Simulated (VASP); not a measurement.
# MgO (Fm-3m) in VASP: single point with LDA

Aim: the single point of MgO with LDA.

Everything below comes from runs of VASP 6.6.1. Logs are shortened: lines on timing, memory, paths and dates and some standing lists are left out, and cuts for length are marked.

## 1. The cell of the first run

It takes space group Fm-3m (No. 225, cubic). The conventional cell has a = 4.075 Å, b = 4.075 Å, c = 4.075 Å, α = 90.00°, β = 90.00°, γ = 90.00°. Mg (site symmetry m-3m) has 6 O at 2.04 Å within 2.7 Å. O (site symmetry m-3m) has 6 Mg at 2.04 Å within 2.7 Å.

## 2. Single point, LDA

INCAR

```
  ALGO = Normal
  EDIFF = 1E-6
  ENCUT = 840
  GGA = CA
  GGA_COMPAT = False
  ISIF = 2
  ISMEAR = 0
  LASPH = True
  LCHARG = False
  LREAL = False
  LWAVE = False
  NBANDS = 15
  NELM = 120
  PREC = Accurate
  SIGMA = 0.02
```

KPOINTS

```
k-points
0
Gamma
  10 10 10
```

POSCAR

```
MgO
1.0
    0.0000000000      2.0375397131      2.0375397131
    2.0375397131      0.0000000000      2.0375397131
    2.0375397131      2.0375397131      0.0000000000
Mg O
1 1
Direct
    0.0000000000      0.0000000000      0.0000000000
    0.5000000000      0.5000000000      0.5000000000
```

Potentials or basis: VASP PAW LDA potentials, release 64 (Mg_sv, O).

Launch:

```
$ cat potpaw_LDA.64/Mg_sv/POTCAR potpaw_LDA.64/O/POTCAR > POTCAR
$ mpirun -np 1 vasp_std > vasp.out
```

OUTCAR:

```text
EDIFF = 1E-6
   ENCUT = 840
   GGA = CA
   ISIF = 2
   ISMEAR = 0
   LASPH = True
   LREAL = False
   NELM = 120
   PREC = Accurate

 ion  position               nearest neighbor table
   1  0.000  0.000  0.000-   2 2.04   2 2.04   2 2.04   2 2.04   2 2.04   2 2.04
   2  0.500  0.500  0.500-   1 2.04   1 2.04   1 2.04   1 2.04   1 2.04   1 2.04

  LATTYP: Found a face centered cubic cell.
 ALAT       =     4.0750794262

  Lattice vectors:

 A1 = (   0.0000000000,   2.0375397131,   2.0375397131)
 A2 = (   2.0375397131,   0.0000000000,   2.0375397131)
 A3 = (   2.0375397131,   2.0375397131,   0.0000000000)

Analysis of symmetry for initial positions (statically):
=====================================================================
 Subroutine PRICEL returns:
 Original cell was already a primitive cell.

 Routine SETGRP: Setting up the symmetry group for a
 face centered cubic supercell.

 Subroutine GETGRP returns: Found 48 space group operations
 (whereof 48 operations were pure point group operations)
 out of a pool of 48 trial point group operations.

The static configuration has the point symmetry O_h .

Analysis of symmetry for dynamics (positions and initial velocities):
=====================================================================
 Subroutine PRICEL returns:
 Original cell was already a primitive cell.

 Routine SETGRP: Setting up the symmetry group for a
 face centered cubic supercell.

 Subroutine GETGRP returns: Found 48 space group operations
 (whereof 48 operations were pure point group operations)
 out of a pool of 48 trial point group operations.

The dynamic configuration has the point symmetry O_h .

 Subroutine INISYM returns: Found 48 space group operations
 (whereof 48 operations are pure point group operations),
 and found     1 'primitive' translations

----------------------------------------------------------------------------------------

                                     Primitive cell

  volume of cell :      16.9180

  direct lattice vectors                    reciprocal lattice vectors
     0.000000000  2.037539713  2.037539713    -0.245393990  0.245393990  0.245393990
     2.037539713  0.000000000  2.037539713     0.245393990 -0.245393990  0.245393990
     2.037539713  2.037539713  0.000000000     0.245393990  0.245393990 -0.245393990

  length of vectors
     2.881516296  2.881516296  2.881516296     0.425034859  0.425034859  0.425034859

  position of ions in fractional coordinates (direct lattice)
     0.000000000  0.000000000  0.000000000
[... 83 lines left out ...]
   NFREE  =      0    steps in history (QN), initial steepest desc. (CG)
   ISIF   =      2    stress and relaxation
   ISYM   =      2    0-nonsym 1-usesym 2-fastsym
   POTIM  = 0.5000    time-step for ionic-motion
   TEBEG  =    0.0;   TEEND  =   0.0 temperature during run
   PSTRESS=    0.0 pullay stress
   NELECT =      16.0000    total number of electrons
   NUPDOWN=      -1.0000    fix difference up-down
   EMIN   =  10.00;   EMAX   =-10.00  energy-range for DOS
   EFERMI =   0.00;   METHOD = LEGACY
   ISMEAR =     0;   SIGMA  =   0.02  broadening in eV -4-tet -1-fermi 0-gaus
   EFERMI_NEDOS =   21; number of points for ismear=-14 and -15
   IALGO  =     38    algorithm
   IMIX   =      4    mixing-type and parameters
     AMIX     =   0.40;   BMIX     =  1.00
     AMIX_MAG =   1.60;   BMIX_MAG =  1.00
  volume/ion in A,a.u.               =       8.46        57.08
  Fermi-wavevector in a.u.,A,eV,Ry     =   1.606937  3.036670 35.133580  2.582245
  Thomas-Fermi vector in A             =   2.703045
   LORBIT       =      0    0 simple, 1 ext, 2 COOP (PROOUT), +10 PAW based schemes
   GGA     = CA    functional components
   LHFCALC =     F    Hartree Fock is set to
   AEXX    =    0.0000 exact exchange contribution
   IVDW    =     0    specifies the selected vdW correction
   LEPSILON=     F    determine dielectric tensor
   LRPA    =     F    only Hartree local field effects (RPA)
 non-spin polarized calculation
 Gauss-broadening in eV      SIGMA  =   0.02
  energy-cutoff  :      840.00
  volume of cell :       16.92
 maximum number of plane-waves:       951
   NGX = 13   NGY = 13   NGZ = 13

 number of electron      16.0000009 magnetization

 Free energy of the ion-electron system (eV)
  ---------------------------------------------------
  ext. energy  EPLUGINS =         0.00000000
  ---------------------------------------------------
  free energy    TOTEN  =       -13.18652033 eV

  energy without entropy =      -13.18652033  energy(sigma->0) =      -13.18652033

 E-fermi :   3.4337     XC(G=0): -12.4561

 val. band max:        3.3384011847   @ k =   0.0000   0.0000   0.0000
 cond. band min:       9.0324514899   @ k =   0.0000   0.0000   0.0000
 fundamental gap:      5.6940503053
 Fermi energy:         3.4336758375

 k-point     1 :       0.0000    0.0000    0.0000
  band No.  band energies     occupation
      1     -67.6925      2.00000
      2     -35.1386      2.00000
      3     -35.1386      2.00000
      4     -35.1386      2.00000
      5     -14.1921      2.00000
      6       3.3384      2.00000
      7       3.3384      2.00000
      8       3.3384      2.00000
      9       9.0325      0.00000
     10      19.4039      0.00000
     11      19.4039      0.00000
     12      19.4039      0.00000
     13      23.7036      0.00000
     14      25.4575      0.00000
[... 401 lines left out ...]
      2     -35.2335      2.00000
      3     -35.1760      2.00000
      4     -35.1722      2.00000
      5     -12.6420      2.00000
      6      -0.6084      2.00000
      7       1.8650      2.00000
      8       2.1154      2.00000
      9      13.3271      0.00000
     10      14.0211      0.00000
     11      17.7518      0.00000
     12      22.5256      0.00000
     13      22.7558      0.00000
     14      29.1250      0.00000
     15      32.0806      0.00000

 [... further k-points ...]
[... 5 lines left out ...]
  --------------------------------------------------------------------------------------
  -------------------------------------------------------------------------------------
  Total        1.3600064      1.3600064      1.3600064      0.0000000      0.0000000     -0.0000000
  in kB      128.7962751    128.7962751    128.7962751      0.0000000      0.0000000     -0.0000000
  external PRESSURE =     128.7962751 kB  Pullay stress =       0.0000000 kB

 VOLUME and BASIS-vectors are now :
 -----------------------------------------------------------------------------
  energy-cutoff  :      840.00
  volume of cell :       16.92
      direct lattice vectors                 reciprocal lattice vectors
     0.000000000  2.037539713  2.037539713    -0.245393990  0.245393990  0.245393990
     2.037539713  0.000000000  2.037539713     0.245393990 -0.245393990  0.245393990
     2.037539713  2.037539713  0.000000000     0.245393990  0.245393990 -0.245393990

 POSITION                                       TOTAL-FORCE (eV/Angst)
 -----------------------------------------------------------------------------------
      0.00000      0.00000      0.00000        -0.000000     -0.000000      0.000000
      2.03754      2.03754      2.03754         0.000000      0.000000     -0.000000
 -----------------------------------------------------------------------------------
    total drift:                                0.000000      0.000000      0.000000

  FREE ENERGIE OF THE ION-ELECTRON SYSTEM (eV)
  ---------------------------------------------------
  free  energy   TOTEN  =       -13.1865203325 eV

  energy  without entropy=      -13.1865203325  energy(sigma->0) =      -13.18652033
```

OSZICAR:

```text
N       E                     dE             d eps       ncg     rms          rms(c)
DAV:   1     0.161048324945E+03    0.16105E+03   -0.13704E+04  1418   0.181E+03
DAV:   2    -0.911552031819E+01   -0.17016E+03   -0.16105E+03  1655   0.451E+02
DAV:   3    -0.147771501103E+02   -0.56616E+01   -0.56287E+01  1890   0.782E+01
DAV:   4    -0.148528114307E+02   -0.75661E-01   -0.75647E-01  1557   0.884E+00
DAV:   5    -0.148537799019E+02   -0.96847E-03   -0.96847E-03  1830   0.848E-01    0.851E+00
DAV:   6    -0.132460029632E+02    0.16078E+01   -0.23523E+00  1522   0.153E+01    0.263E+00
DAV:   7    -0.132142349318E+02    0.31768E-01   -0.16685E-01  1683   0.347E+00    0.162E+00
DAV:   8    -0.131881370654E+02    0.26098E-01   -0.44530E-02  1711   0.211E+00    0.381E-01
DAV:   9    -0.131864905331E+02    0.16465E-02   -0.43840E-03  1529   0.607E-01    0.759E-02
DAV:  10    -0.131865252096E+02   -0.34677E-04   -0.16687E-04  1809   0.149E-01    0.288E-02
DAV:  11    -0.131865205318E+02    0.46778E-05   -0.64407E-06  1725   0.270E-02    0.586E-03
DAV:  12    -0.131865203325E+02    0.19935E-06   -0.22995E-07   929   0.548E-03
   1 F= -.13186520E+02 E0= -.13186520E+02  d E =-.472080E-14
```

Wall time 22 s (1 thread of AMD EPYC 7R13 (Zen 3), shared host); peak memory 0.12 GiB.

What came out:

- Free energy: -13.1865 eV
- Pressure: 12.9 GPa
- Band gap on the k mesh: 5.69 eV

Caveat: the cell stands under pressure.
